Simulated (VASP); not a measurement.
A run of VASP 6.6.1:

The input INCAR:

```
SYSTEM = CaAlSiH
  PREC = Accurate
  ENCUT = 500
  EDIFF = 1E-6
  ISMEAR = 0
  SIGMA = 0.01
  LREAL = .False.
  LASPH = .True.
  NELM = 120
  ALGO = Normal
  ISIF = 2
  LWAVE = .False.
  LCHARG = .False.
  GGA = PS
  NBANDS = 17
  GGA_COMPAT = .False.
```

The input KPOINTS:

```
regular mesh
0
Gamma
  6 6 4
  0 0 0
```

Contents of POSCAR:

```
CaAlSiH
1.0
    4.1154719138      0.0000000000      0.0000000000
   -2.0577359569      3.5641034891      0.0000000000
    0.0000000000      0.0000000000      4.6666933318
Ca Al Si H
1 1 1 1
Direct
    0.0000000000      0.0000000000      0.9999210000
    0.6666666667      0.3333333333      0.4571120000
    0.3333333333      0.6666666667      0.5658920000
    0.6666666667      0.3333333333      0.0837750000
```

Potentials or basis: VASP PAW PBE potentials, release 64 (Ca_sv, Al, Si, H).

The run is started by

```console
$ cat potpaw_PBE.64/Ca_sv/POTCAR potpaw_PBE.64/Al/POTCAR potpaw_PBE.64/Si/POTCAR potpaw_PBE.64/H/POTCAR > POTCAR
$ mpirun -np 1 vasp_std > vasp.out
```

Hardware: 1 thread of AMD EPYC 7R43 64-Core Processor (Zen 3), with other jobs on the host.

How long does it take, and how much memory?

Wall time 23 s on 1 thread of AMD EPYC 7R43 64-Core Processor (Zen 3) (shared host), peak memory 0.16 GiB. Counts: scf iterations 13, k points 24.
